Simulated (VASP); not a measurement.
# CdO (Fm-3m) in VASP: a series of runs, part 2 of 2

VASP 6.6.1.

## Step 3: Single point, LDA

This run uses another cell than the first one, of 12.45 Å³/atom.

Contents of INCAR:

```
ALGO = Normal ; EDIFF = 1E-6
ENCUT = 700 ; GGA = CA
GGA_COMPAT = False ; ISIF = 2
ISMEAR = -1 ; LASPH = True
LCHARG = False ; LREAL = False
LWAVE = False ; NBANDS = 20
NELM = 120 ; PREC = Accurate
SIGMA = 0.05
```

Contents of KPOINTS:

```
k-points
0
Gamma
  10 10 10
```

Contents of POSCAR:

```
CdO
1.0
    0.0000000000      2.3177461075      2.3177461075
    2.3177461075      0.0000000000      2.3177461075
    2.3177461075      2.3177461075      0.0000000000
Cd O
1 1
Direct
    0.0000000000      0.0000000000      0.0000000000
    0.5000000000      0.5000000000      0.5000000000
```

Potentials or basis: VASP PAW LDA potentials, release 64 (Cd_sv_GW, O).

Started as:

```bash
$ cat potpaw_LDA.64/Cd_sv_GW/POTCAR potpaw_LDA.64/O/POTCAR > POTCAR
$ mpirun -np 1 vasp_std > vasp.out
```

OUTCAR:

```text
EDIFF = 1E-6
   ENCUT = 700
   GGA = CA
   ISIF = 2
   ISMEAR = -1
   LASPH = True
   LREAL = False
   NELM = 120
   PREC = Accurate

 ion  position               nearest neighbor table
   1  0.000  0.000  0.000-
   2  0.500  0.500  0.500-

  LATTYP: Found a face centered cubic cell.
 ALAT       =     4.6354922150

  Lattice vectors:

 A1 = (   0.0000000000,   2.3177461075,   2.3177461075)
 A2 = (   2.3177461075,   0.0000000000,   2.3177461075)
 A3 = (   2.3177461075,   2.3177461075,   0.0000000000)
[... 184 lines left out ...]
      2     -56.0434      2.00000
      3     -56.0434      2.00000
      4     -56.0434      2.00000
      5     -12.2674      2.00000
      6      -1.5944      2.00000
[... 541 lines left out ...]
     19      28.8074      0.00000
     20      29.0581      0.00000

 [... further k-points ...]
[... 5 lines left out ...]
  --------------------------------------------------------------------------------------
  -------------------------------------------------------------------------------------
  Total        0.0093010      0.0093010      0.0093010     -0.0000000      0.0000000      0.0000000
  in kB        0.5984318      0.5984318      0.5984318     -0.0000000      0.0000000      0.0000000
  external PRESSURE =       0.5984318 kB  Pullay stress =       0.0000000 kB

 VOLUME and BASIS-vectors are now :
 -----------------------------------------------------------------------------
  energy-cutoff  :      700.00
  volume of cell :       24.90
      direct lattice vectors                 reciprocal lattice vectors
     0.000000000  2.317746108  2.317746108    -0.215726821  0.215726821  0.215726821
     2.317746108  0.000000000  2.317746108     0.215726821 -0.215726821  0.215726821
     2.317746108  2.317746108  0.000000000     0.215726821  0.215726821 -0.215726821

 POSITION                                       TOTAL-FORCE (eV/Angst)
 -----------------------------------------------------------------------------------
      0.00000      0.00000      0.00000        -0.000000      0.000000     -0.000000
      2.31775      2.31775      2.31775         0.000000     -0.000000      0.000000
 -----------------------------------------------------------------------------------
    total drift:                                0.000000      0.000000      0.000000

  FREE ENERGIE OF THE ION-ELECTRON SYSTEM (eV)
  ---------------------------------------------------
  free  energy   TOTEN  =        -9.4231691423 eV

  energy  without entropy=       -9.4226481515  energy(sigma->0) =       -9.42290865
```

Wall time 24 s (1 thread of Intel Xeon Platinum 8488C (Sapphire Rapids), shared host); peak memory 0.18 GiB.

What came out:

* Free energy: -9.4232 eV
* Pressure: 0.1 GPa
* Band gap on the k mesh: zero (bands 13 and 14 overlap by 0.42 eV)

Levels at points of the mesh, in eV from the Fermi level:
```csv
k point,band 11,band 12,band 13,band 14,band 15,band 16
"(0.00, 0.00, 0.00)",-1.74,-1.74,-1.74,-0.57,14.18,17.00
"(0.50, 0.00, 0.00)",-4.10,-0.16,-0.16,4.12,7.29,11.65
"(0.50, 0.50, 0.00)",-4.89,-2.76,-2.76,3.69,8.36,11.10
```

Caveat: semilocal functionals underestimate gaps, and a narrow one can read as zero.

## Step 4: Single point, PBE+D3(BJ)

This run uses another cell than the first one, of 12.45 Å³/atom.

Contents of INCAR:

```
SYSTEM = CdO
ALGO     = Normal         ! electronic algorithm
EDIFF    = 1E-6           ! SCF threshold, eV
ENCUT    = 700            ! plane-wave cutoff, eV
GGA      = PE             ! functional
GGA_COMPAT= .False.      
ISIF     = 2              ! what is computed and relaxed
ISMEAR   = -1             ! smearing method
IVDW     = 12             ! dispersion correction
LASPH    = .True.         ! aspherical terms in the spheres
LCHARG   = .True.         ! write CHGCAR
LELF     = .True.         ! ELF
LREAL    = .False.        ! projectors in reciprocal space
LVHAR    = .True.       
LWAVE    = .False.        ! write WAVECAR
NBANDS   = 20             ! bands
NELM     = 120            ! most SCF steps
PREC     = Accurate       ! precision mode
SIGMA    = 0.05           ! smearing width, eV
```

Contents of KPOINTS:

```
k-points
0
Gamma
  10 10 10
  0 0 0
```

POSCAR is that of step 3.

Potentials or basis: VASP PAW PBE potentials, release 64 (Cd_sv_GW, O).

Started as:

```bash
$ cat potpaw_PBE.64/Cd_sv_GW/POTCAR potpaw_PBE.64/O/POTCAR > POTCAR
$ mpirun -np 1 vasp_std > vasp.out
```

It took 29 s on 1 thread of Intel Xeon Platinum 8488C (Sapphire Rapids), shared host; peak memory 0.2 GiB.

It converged, with:

```
Free energy                : -8.3635 eV
Pressure                   : 8.9 GPa
Band gap on the k mesh     : zero (bands 13 and 14 overlap by 0.33 eV)
Dispersion energy per atom : -0.306 eV
```

Levels at points of the mesh, in eV from the Fermi level:
| k point | band 11 | band 12 | band 13 | band 14 | band 15 | band 16 |
| --- | --- | --- | --- | --- | --- | --- |
| (0.00, 0.00, 0.00) | -1.69 | -1.69 | -1.69 | -0.49 | 14.37 | 17.16 |
| (0.50, 0.00, 0.00) | -4.06 | -0.16 | -0.16 | 4.29 | 7.46 | 11.92 |
| (0.50, 0.50, 0.00) | -4.78 | -2.69 | -2.69 | 3.93 | 8.53 | 11.22 |

Caveat: the cell stands under pressure; semilocal functionals underestimate gaps, and a narrow one can read as zero.

## Step 5: Single point, PBE+D3(BJ)

This run uses another cell than the first one, of 12.19 Å³/atom.

Contents of INCAR:

```
SYSTEM = CdO
PREC = Accurate
ENCUT = 700
EDIFF = 1E-6
ISMEAR = -1
SIGMA = 0.05
LREAL = .FALSE.
LASPH = .TRUE.
NELM = 120
ALGO = Normal
ISIF = 2
LWAVE = .FALSE.
LCHARG = .TRUE.
GGA = PE
IVDW = 12
LELF = .TRUE.
LVHAR = .TRUE.
NBANDS = 20
GGA_COMPAT = .FALSE.
```

Contents of KPOINTS:

```
regular mesh
0
G
  10 10 10
  0 0 0
```

Contents of POSCAR:

```
CdO
1.0
    0.0000000000      2.3015375624      2.3015375624
    2.3015375624      0.0000000000      2.3015375624
    2.3015375624      2.3015375624      0.0000000000
Cd O
1 1
Direct
    0.0000000000      0.0000000000      0.0000000000
    0.5000000000      0.5000000000      0.5000000000
```

Potentials or basis: VASP PAW PBE potentials, release 64 (Cd_sv_GW, O).

Started as:

```bash
$ cat potpaw_PBE.64/Cd_sv_GW/POTCAR potpaw_PBE.64/O/POTCAR > POTCAR
$ mpirun -np 1 vasp_std > vasp.out
```

OUTCAR:

```text
SYSTEM = CdO
   PREC = Accurate
   ENCUT = 700
   EDIFF = 1E-6
   ISMEAR = -1
   LREAL = .FALSE.
   LASPH = .TRUE.
   NELM = 120
   ISIF = 2
   GGA = PE
   IVDW = 12
 IVDW          = 12

 ion  position               nearest neighbor table
   1  0.000  0.000  0.000-   2 2.30   2 2.30   2 2.30   2 2.30   2 2.30   2 2.30
   2  0.500  0.500  0.500-   1 2.30   1 2.30   1 2.30   1 2.30   1 2.30   1 2.30

  LATTYP: Found a face centered cubic cell.
 ALAT       =     4.6030751248

  Lattice vectors:

 A1 = (   0.0000000000,   2.3015375624,   2.3015375624)
 A2 = (   2.3015375624,   0.0000000000,   2.3015375624)
 A3 = (   2.3015375624,   2.3015375624,   0.0000000000)

Analysis of symmetry for initial positions (statically):
=====================================================================
 Subroutine PRICEL returns:
 Original cell was already a primitive cell.

 Routine SETGRP: Setting up the symmetry group for a
 face centered cubic supercell.

 Subroutine GETGRP returns: Found 48 space group operations
 (whereof 48 operations were pure point group operations)
[... 159 lines left out ...]
  free energy    TOTEN  =        -7.70216240 eV

  energy without entropy =       -7.70164566  energy(sigma->0) =       -7.70190403

 E-fermi :   5.9480     XC(G=0): -12.2799

 val. band max:        5.7916054812   @ k =   0.5000   0.0000   0.0000
 cond. band min:       6.4885129210   @ k =   0.1000   0.0000   0.0000
 fundamental gap:      0.6969074398
 Fermi energy:         5.9480420660

 k-point     1 :       0.0000    0.0000    0.0000
  band No.  band energies     occupation
      1     -94.7087      2.00000
      2     -55.7922      2.00000
      3     -55.7922      2.00000
      4     -55.7922      2.00000
      5     -12.0584      2.00000
      6      -1.0548      2.00000
[... 541 lines left out ...]
     19      29.8185      0.00000
     20      30.1296      0.00000

 [... further k-points ...]

------------------------ aborting loop because EDIFF is reached ----------------------------------------

 Edisp (eV)   -0.62537

 E8    (eV) :    -0.2507

  FORCE on cell =-STRESS in cart. coord.  units (eV):
  Direction    XX          YY          ZZ          XY          YZ          ZX
  --------------------------------------------------------------------------------------
  -------------------------------------------------------------------------------------
  Total       1.94284     1.94284     1.94284     0.00000     0.00000     0.00000
  in kB     127.66266   127.66266   127.66266     0.00000     0.00000     0.00000
  external pressure =      127.66 kB  Pullay stress =        0.00 kB

 VOLUME and BASIS-vectors are now :
 -----------------------------------------------------------------------------
  energy-cutoff  :      700.00
  volume of cell :       24.38
      direct lattice vectors                 reciprocal lattice vectors
     0.000000000  2.301537562  2.301537562    -0.217246074  0.217246074  0.217246074
     2.301537562  0.000000000  2.301537562     0.217246074 -0.217246074  0.217246074
     2.301537562  2.301537562  0.000000000     0.217246074  0.217246074 -0.217246074

 POSITION                                       TOTAL-FORCE (eV/Angst)
 -----------------------------------------------------------------------------------
      0.00000      0.00000      0.00000         0.000000      0.000000      0.000000
      2.30154      2.30154      2.30154        -0.000000     -0.000000     -0.000000
 -----------------------------------------------------------------------------------
    total drift:                                0.000000      0.000000      0.000000

  FREE ENERGIE OF THE ION-ELECTRON SYSTEM (eV)
  ---------------------------------------------------
  free  energy   TOTEN  =        -8.3275350117 eV

  energy  without entropy=       -8.3270182654  energy(sigma->0) =       -8.32727664
```

It took 22 s on 1 thread of AMD EPYC 9R45 (Zen 5), shared host; peak memory 0.17 GiB.

What came out:

* Free energy: -8.3275 eV
* Pressure: 12.8 GPa
* Band gap on the k mesh: zero (bands 13 and 14 overlap by 0.29 eV)
* Dispersion energy per atom: -0.313 eV

Caveat: the cell stands under pressure; semilocal functionals underestimate gaps, and a narrow one can read as zero.

## Step 6: The runs side by side

| level | potentials or basis | cell | k mesh | gap on the mesh (eV) | pressure (GPa) |
| --- | --- | --- | --- | --- | --- |
| PBE | VASP PAW PBE potentials, release 64 (Cd_sv_GW, O) | a = 3.323 Å, angles 60.0°, 2 atoms | 6 × 6 × 6 | none | 5.9 |
| LDA | VASP PAW LDA potentials, release 64 (Cd_sv_GW, O) | a = 3.278 Å, angles 60.0°, 2 atoms | 10 × 10 × 10 | none | 0.1 |
| PBE+D3(BJ) | VASP PAW PBE potentials, release 64 (Cd_sv_GW, O) | a = 3.278 Å, angles 60.0°, 2 atoms | 10 × 10 × 10 | none | 8.9 |
| PBE+D3(BJ) | VASP PAW PBE potentials, release 64 (Cd_sv_GW, O) | a = 3.255 Å, angles 60.0°, 2 atoms | 10 × 10 × 10 | none | 12.8 |

Alike in all rows: task single point; no spin polarisation; cutoff (eV) 700; smearing fermi-dirac 0.05 eV.

Caveats: some runs use coarse meshes; semilocal functionals underestimate gaps, and a narrow one can read as zero; the cell stands under pressure (at least some runs).

Absolute energies hang on the potentials; compare differences alone.

The gap in the log of VASP goes by the Fermi energy; the results here count the filled bands.